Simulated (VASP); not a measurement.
# HoSiI4 (R3m) in VASP: single point with PBE

Aim: the single point of HoSiI4 with PBE.

All numbers are computed with VASP 6.6.1; they aren't measurements. Logs are shortened: lines on timing, memory, paths and dates and some standing lists are left out, and cuts for length are marked.

## 1. The cell of the first run

The structure is trigonal, space group R3m (No. 160). The conventional cell has a = 9.346 Å, b = 9.346 Å, c = 10.068 Å, α = 90.00°, β = 90.00°, γ = 120.00°. Within 3.6 Å of Ho (site symmetry 3m) lie 1 Si at 2.74 Å and 6 I at 2.97 to 3.38 Å. Si (site symmetry 3m) has 4 I at 2.43 to 3.09 Å and 1 Ho at 2.74 Å within 3.2 Å. I (site symmetry m) has 2 Ho at 2.97 to 3.38 Å and 1 Si at 3.09 Å within 3.9 Å. Within 3.2 Å of I (site symmetry 3m) lie 1 Si at 2.43 Å.

The cell was generated, and may not be a known phase.

## 2. Single point, PBE

File INCAR:

```
ALGO     = Normal         # electronic algorithm
EDIFF    = 1E-6           # SCF threshold, eV
ENCUT    = 500            # plane-wave cutoff, eV
GGA      = PE             # functional
GGA_COMPAT= F            
ISIF     = 2              # what is computed and relaxed
ISMEAR   = 0              # smearing method
LASPH    = T              # aspherical terms in the spheres
LCHARG   = F              # write CHGCAR
LMAXMIX  = 6              # l up to which the mixer works
LREAL    = F              # projectors in reciprocal space
LWAVE    = F              # write WAVECAR
NBANDS   = 30             # bands
NELM     = 200            # most SCF steps
PREC     = Accurate       # precision mode
SIGMA    = 0.1            # smearing width, eV
```

File KPOINTS:

```
k-points
0
Gamma
  6 6 6
```

File POSCAR:

```
HoSiI4
1.0
    4.6728881517      2.6978932323      3.3559353212
   -4.6728881517      2.6978932323      3.3559353212
    0.0000000000     -5.3957864645      3.3559353212
Ho Si I
1 1 4
Direct
    0.3314352482      0.3314352482      0.3314352482
    0.0589454764      0.0589454764      0.0589454764
    0.3411831204      0.8005704242      0.3411831204
    0.3411831204      0.3411831204      0.8005704242
    0.8005704242      0.3411831204      0.3411831204
    0.8171858205      0.8171858205      0.8171858205
```

Potentials or basis: VASP PAW PBE potentials, release 64 (Ho_3, Si, I), 4f in core.

Run with:

```console
> cat potpaw_PBE.64/Ho_3/POTCAR potpaw_PBE.64/Si/POTCAR potpaw_PBE.64/I/POTCAR > POTCAR
> mpirun -np 1 vasp_std > vasp.out
```

OUTCAR:

```text
EDIFF = 1E-6
   ENCUT = 500
   GGA = PE
   ISIF = 2
   ISMEAR = 0
   LASPH = T
   LREAL = F
   NELM = 200
   PREC = Accurate

 ion  position               nearest neighbor table
   1  0.331  0.331  0.331-   2 2.74   4 2.97   3 2.97   5 2.97   4 3.38   3 3.38   5 3.38
   2  0.059  0.059  0.059-   6 2.43   1 2.74   5 3.09   3 3.09   4 3.09
   3  0.341  0.801  0.341-   1 2.97   2 3.09   1 3.38
   4  0.341  0.341  0.801-   1 2.97   2 3.09   1 3.38
   5  0.801  0.341  0.341-   1 2.97   2 3.09   1 3.38
   6  0.817  0.817  0.817-   2 2.43

  LATTYP: Found a trigonal (rhomboedric) cell.
 ALAT       =     6.3542752105
 COS(alpha) =    -0.0816051001

  Lattice vectors:

 A1 = (   4.6728881517,   2.6978932323,   3.3559353212)
 A2 = (  -4.6728881517,   2.6978932323,   3.3559353212)
 A3 = (   0.0000000000,  -5.3957864645,   3.3559353212)

Analysis of symmetry for initial positions (statically):
=====================================================================
 Subroutine PRICEL returns:
 Original cell was already a primitive cell.

 Routine SETGRP: Setting up the symmetry group for a
 trigonal (rhombohedral) supercell.

 Subroutine GETGRP returns: Found  6 space group operations
 (whereof  6 operations were pure point group operations)
 out of a pool of 12 trial point group operations.

The static configuration has the point symmetry C_3v.

Analysis of symmetry for dynamics (positions and initial velocities):
=====================================================================
 Subroutine PRICEL returns:
 Original cell was already a primitive cell.

 Routine SETGRP: Setting up the symmetry group for a
 trigonal (rhombohedral) supercell.

 Subroutine GETGRP returns: Found  6 space group operations
 (whereof  6 operations were pure point group operations)
 out of a pool of 12 trial point group operations.

The dynamic configuration has the point symmetry C_3v.

 Subroutine INISYM returns: Found  6 space group operations
 (whereof  6 operations are pure point group operations),
 and found     1 'primitive' translations

----------------------------------------------------------------------------------------

                                     Primitive cell

  volume of cell :     253.8487

  direct lattice vectors                    reciprocal lattice vectors
     4.672888152  2.697893232  3.355935321     0.107000207  0.061776598  0.099326507
    -4.672888152  2.697893232  3.355935321    -0.107000207  0.061776598  0.099326507
     0.000000000 -5.395786465  3.355935321     0.000000000 -0.123553197  0.099326507

  length of vectors
     6.354275211  6.354275211  6.354275210     0.158528065  0.158528065  0.158528065

  position of ions in fractional coordinates (direct lattice)
     0.331435248  0.331435248  0.331435248
     0.058945476  0.058945476  0.058945476
     0.341183120  0.800570424  0.341183120
     0.341183120  0.341183120  0.800570424
     0.800570424  0.341183120  0.341183120
     0.817185821  0.817185821  0.817185821

  ion indices of the primitive-cell ions
   primitive index   ion index
                 1           1
                 2           2
                 3           3
                 4           4
                 5           5
                 6           6

----------------------------------------------------------------------------------------

 KPOINTS: k-points

Automatic generation of k-mesh.
 Grid dimensions read from file:
 generate k-points for:    6    6    6

 Generating k-lattice:

  Cartesian coordinates                     Fractional coordinates (reciprocal lattice)
     0.017833368  0.010296100  0.016554418     0.166666667  0.000000000  0.000000000
    -0.017833368  0.010296100  0.016554418     0.000000000  0.166666667  0.000000000
     0.000000000 -0.020592199  0.016554418     0.000000000  0.000000000  0.166666667

  Length of vectors
     0.026421344  0.026421344  0.026421344

  Shift w.r.t. Gamma in fractional coordinates (k-lattice)
     0.000000000  0.000000000  0.000000000

 Subroutine IBZKPT returns following result:
 ===========================================

 Found     32 irreducible k-points:

 Following reciprocal coordinates:
            Coordinates               Weight
  0.000000  0.000000  0.000000      1.000000
  0.166667  0.000000 -0.000000      6.000000
  0.333333  0.000000  0.000000      6.000000
  0.500000  0.000000 -0.000000      3.000000
  0.166667  0.166667  0.000000      6.000000
  0.333333  0.166667  0.000000     12.000000
[... 16 lines left out ...]
  0.500000  0.500000  0.166667      6.000000
 -0.333333  0.500000  0.166667     12.000000
 [... further k-points ...]
   k-points           NKPTS =     32   k-points in BZ     NKDIM =     32   number of bands    NBANDS=     30
   number of dos      NEDOS =    301   number of ions     NIONS =      6
   total plane-waves  NPLWV = 110592
   dimension x,y,z NGX =    48 NGY =   48 NGZ =   48
   dimension x,y,z NGXF=    96 NGYF=   96 NGZF=   96
   ions per type =               1   1   4
   NGX,Y,Z   is equivalent  to a cutoff of  12.56, 12.56, 12.56 a.u.
   NGXF,Y,Z  is equivalent  to a cutoff of  25.12, 25.12, 25.12 a.u.
 SYSTEM =  unknown system
   PREC   = accura    normal or accurate (medium, high low for compatibility)
   ISTART =      0    job   : 0-new  1-cont  2-samecut
   ICHARG =      2    charge: 1-file 2-atom 10-const
   ISPIN  =      1    spin polarized calculation?
   LNONCOLLINEAR =      F non collinear calculations
   LSORBIT =      F    spin-orbit coupling
   LASPH  =      T    aspherical Exc in radial PAW
   ENCUT  =  500.0 eV  36.75 Ry    6.06 a.u.  11.59 11.59 11.59*2*pi/ulx,y,z
   NELM   =    200;   NELMIN=  2; NELMDL= -5     # of ELM steps
   EDIFF  = 0.1E-05   stopping-criterion for ELM
   LREAL  =      F    real-space projection
   EDIFFG = 0.1E-04   stopping-criterion for IOM
   NSW    =      0    number of steps for IOM
   IBRION =     -1    ionic relax: 0-MD 1-quasi-New 2-CG
   NFREE  =      0    steps in history (QN), initial steepest desc. (CG)
   ISIF   =      2    stress and relaxation
   ISYM   =      2    0-nonsym 1-usesym 2-fastsym
   POTIM  = 0.5000    time-step for ionic-motion
   TEBEG  =    0.0;   TEEND  =   0.0 temperature during run
   PSTRESS=    0.0 pullay stress
   NELECT =      41.0000    total number of electrons
   NUPDOWN=      -1.0000    fix difference up-down
   EMIN   =  10.00;   EMAX   =-10.00  energy-range for DOS
   EFERMI =   0.00;   METHOD = LEGACY
   ISMEAR =     0;   SIGMA  =   0.10  broadening in eV -4-tet -1-fermi 0-gaus
   EFERMI_NEDOS =   21; number of points for ismear=-14 and -15
   IALGO  =     38    algorithm
   IMIX   =      4    mixing-type and parameters
     AMIX     =   0.40;   BMIX     =  1.00
     AMIX_MAG =   1.60;   BMIX_MAG =  1.00
  volume/ion in A,a.u.               =      42.31       285.51
  Fermi-wavevector in a.u.,A,eV,Ry     =   0.891547  1.684780 10.814684  0.794857
  Thomas-Fermi vector in A             =   2.013382
   LORBIT       =      0    0 simple, 1 ext, 2 COOP (PROOUT), +10 PAW based schemes
   GGA     = PE    functional components
   LHFCALC =     F    Hartree Fock is set to
   AEXX    =    0.0000 exact exchange contribution
   IVDW    =     0    specifies the selected vdW correction
   LEPSILON=     F    determine dielectric tensor
   LRPA    =     F    only Hartree local field effects (RPA)
 non-spin polarized calculation
 Gauss-broadening in eV      SIGMA  =   0.10
  energy-cutoff  :      500.00
  volume of cell :      253.85
 maximum number of plane-waves:      6469
 NGX is ok and might be reduce to    48
   NGX = 23   NGY = 23   NGZ = 23

 number of electron      40.9999999 magnetization

 Free energy of the ion-electron system (eV)
  ---------------------------------------------------
  ext. energy  EPLUGINS =         0.00000000
  ---------------------------------------------------
  free energy    TOTEN  =       -18.89030177 eV

  energy without entropy =      -18.87100578  energy(sigma->0) =      -18.88065377

 E-fermi :   3.4608     XC(G=0):  -7.7205

 val. band max:        3.4557767407   @ k =   0.5000   0.1667  -0.0000
 cond. band min:       3.4798417251   @ k =  -0.3333   0.5000   0.1667
 fundamental gap:      0.0240649844
 Fermi energy:         3.4608464595

 k-point     1 :       0.0000    0.0000    0.0000
  band No.  band energies     occupation
      1     -22.2567      2.00000
      2     -22.2567      2.00000
      3     -22.1579      2.00000
      4     -10.7712      2.00000
      5     -10.2418      2.00000
      6     -10.0190      2.00000
[... 22 lines left out ...]
     29       6.6955      0.00000
     30       7.4971      0.00000

 k-point     2 :       0.1667    0.0000   -0.0000
  band No.  band energies     occupation
      1     -22.2570      2.00000
      2     -22.2567      2.00000
      3     -22.1581      2.00000
      4     -10.7443      2.00000
      5     -10.2477      2.00000
      6     -10.0237      2.00000
[... 22 lines left out ...]
     29       6.8292      0.00000
     30       7.5436      0.00000

 k-point     3 :       0.3333    0.0000    0.0000
  band No.  band energies     occupation
      1     -22.2577      2.00000
      2     -22.2566      2.00000
      3     -22.1584      2.00000
      4     -10.6820      2.00000
      5     -10.2778      2.00000
      6     -10.0223      2.00000
[... 22 lines left out ...]
     29       7.2784      0.00000
     30       7.7956      0.00000

 k-point     4 :       0.5000    0.0000   -0.0000
  band No.  band energies     occupation
      1     -22.2581      2.00000
      2     -22.2566      2.00000
      3     -22.1585      2.00000
      4     -10.6439      2.00000
      5     -10.3045      2.00000
      6     -10.0172      2.00000
[... 616 lines left out ...]
     29       7.4843      0.00000
     30       7.9989      0.00000

 k-point    23 :       0.5000    0.5000    0.1667
  band No.  band energies     occupation
      1     -22.2587      2.00000
      2     -22.2576      2.00000
      3     -22.1592      2.00000
      4     -10.6252      2.00000
      5     -10.1291      2.00000
      6     -10.0710      2.00000
[... 22 lines left out ...]
     29       7.7680      0.00000
     30       7.9427      0.00000

 k-point    24 :      -0.3333    0.5000    0.1667
  band No.  band energies     occupation
      1     -22.2585      2.00000
      2     -22.2575      2.00000
      3     -22.1590      2.00000
      4     -10.6326      2.00000
      5     -10.1853      2.00000
      6     -10.0604      2.00000
[... 22 lines left out ...]
     29       7.8826      0.00000
     30       8.0518      0.00000

 [... further k-points ...]

------------------------ aborting loop because EDIFF is reached ----------------------------------------

  FORCE on cell =-STRESS in cart. coord.  units (eV):
  Direction    XX          YY          ZZ          XY          YZ          ZX
  --------------------------------------------------------------------------------------
  -------------------------------------------------------------------------------------
  Total        0.0628720      0.0628720      0.0922617      0.0000000      0.0000000      0.0000000
  in kB        0.3968194      0.3968194      0.5823135      0.0000000      0.0000000      0.0000000
  external PRESSURE =       0.4586507 kB  Pullay stress =       0.0000000 kB

 VOLUME and BASIS-vectors are now :
 -----------------------------------------------------------------------------
  energy-cutoff  :      500.00
  volume of cell :      253.85
      direct lattice vectors                 reciprocal lattice vectors
     4.672888152  2.697893232  3.355935321     0.107000207  0.061776598  0.099326507
    -4.672888152  2.697893232  3.355935321    -0.107000207  0.061776598  0.099326507
     0.000000000 -5.395786465  3.355935321     0.000000000 -0.123553197  0.099326507

 POSITION                                       TOTAL-FORCE (eV/Angst)
 -----------------------------------------------------------------------------------
      0.00000      0.00000      3.33683        -0.000000     -0.000000     -0.001753
      0.00000      0.00000      0.59345        -0.000000     -0.000000     -0.031157
     -2.14667      1.23938      4.97664        -0.008590      0.004959      0.008351
      0.00000     -2.47876      4.97664        -0.000000     -0.009919      0.008351
      2.14667      1.23938      4.97664         0.008590      0.004959      0.008351
      0.00000      0.00000      8.22727        -0.000000      0.000000      0.007857
 -----------------------------------------------------------------------------------
    total drift:                                0.000000      0.000000      0.000267

  FREE ENERGIE OF THE ION-ELECTRON SYSTEM (eV)
  ---------------------------------------------------
  free  energy   TOTEN  =       -18.8903017676 eV

  energy  without entropy=      -18.8710057752  energy(sigma->0) =      -18.88065377
```

Wall time 3 min (1 thread of Intel Xeon Platinum 8259CL at 2.50GHz (Skylake/Cascade Lake), shared host); peak memory 0.45 GiB.

Results:

| Quantity | Value |
| --- | --- |
| Free energy | -18.8903 eV |
| Pressure | 0.0 GPa |
| Largest force | 0.031 eV/Å |
| Band gap on the k mesh | zero (an odd number of electrons rules out a gap without spin polarisation) |

Forces in eV/Å, atoms in the order of the input:
```
Ho   0.000  0.000 -0.002
Si   0.000  0.000 -0.031
I   -0.009  0.005  0.008
I    0.000 -0.010  0.008
I    0.009  0.005  0.008
I    0.000  0.000  0.008
```

Caveat: spin-orbit coupling is left out, which moves the levels of the heavy elements; the 4f electrons are frozen in the core, so they carry no moment and show no levels; an odd number of electrons without spin polarisation forces a metal; a magnetic or distorted state may lie lower; the run has no spin polarisation.

The gap in the log of VASP goes by the Fermi energy; the results here count the filled bands.